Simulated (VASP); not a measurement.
## BeSiSb2: single point with r2SCAN

The system is BeSiSb2.

```
Be Sb Si
1.0
     4.12185    0.00000    0.00000
     0.00000    4.12185    0.00000
     0.00000    0.00000    5.77921
Be Sb Si
1 2 1
Cartesian
  0.0000 0.0000 0.0000
  0.0000 2.0609 1.3073
  2.0609 0.0000 4.4719
  2.0609 2.0609 2.8896
```

```json
{
 "Program": "VASP 6.6.1",
 "Task": "single point",
 "Functional": "r2SCAN",
 "Potentials or basis": "VASP PAW PBE potentials, release 64 (Be, Sb, Si)",
 "Cutoff": "520 eV",
 "k mesh": "6 × 6 × 4",
 "Occupations": "fermi-dirac, width 0.02 eV",
 "Spin": "no spin polarisation"
}
```

```yaml
Pressure: 0.3 GPa
Largest_force: 0.027 eV/Å
Band_gap_on_the_k_mesh: 0.07 eV (least direct gap 0.56 eV)
```

Forces in eV/Å, atoms in the order of the input:
```
Be   0.000  0.000  0.000
Sb   0.000  0.000 -0.027
Sb   0.000  0.000  0.027
Si   0.000  0.000  0.000
```

Levels at points of the mesh, in eV from the valence-band top:
```tsv
k point	band 5	band 6	band 7	band 8	band 9	band 10	band 11	band 12
(0.00, 0.00, 0.00)	-3.18	-0.24	0.00	0.00	0.56	1.19	2.51	2.51
(0.50, 0.00, 0.00)	-4.12	-3.44	-2.10	-0.99	1.70	3.63	3.84	4.65
(0.50, 0.50, 0.00)	-3.79	-3.07	-3.07	-2.13	0.07	1.12	1.12	2.53
(0.00, 0.00, 0.50)	-2.48	-2.48	-1.69	-1.69	1.03	1.34	3.53	4.09
(0.50, 0.00, 0.50)	-2.01	-1.79	-0.92	-0.89	0.33	2.75	2.98	3.40
(0.50, 0.50, 0.50)	-4.72	-3.76	-3.76	-3.19	3.59	3.98	3.98	4.08
```

Run time: 90 s on 1 thread of Intel Xeon 8481C, on a shared host, peak memory 0.25 GiB.

Caveat: semilocal functionals underestimate gaps, and a narrow one can read as zero; the PAW data sets were made with another functional, which shifts forces and pressure a little; spin-orbit coupling is left out, which moves the levels of the heavy elements. A k mesh can miss the band edges.
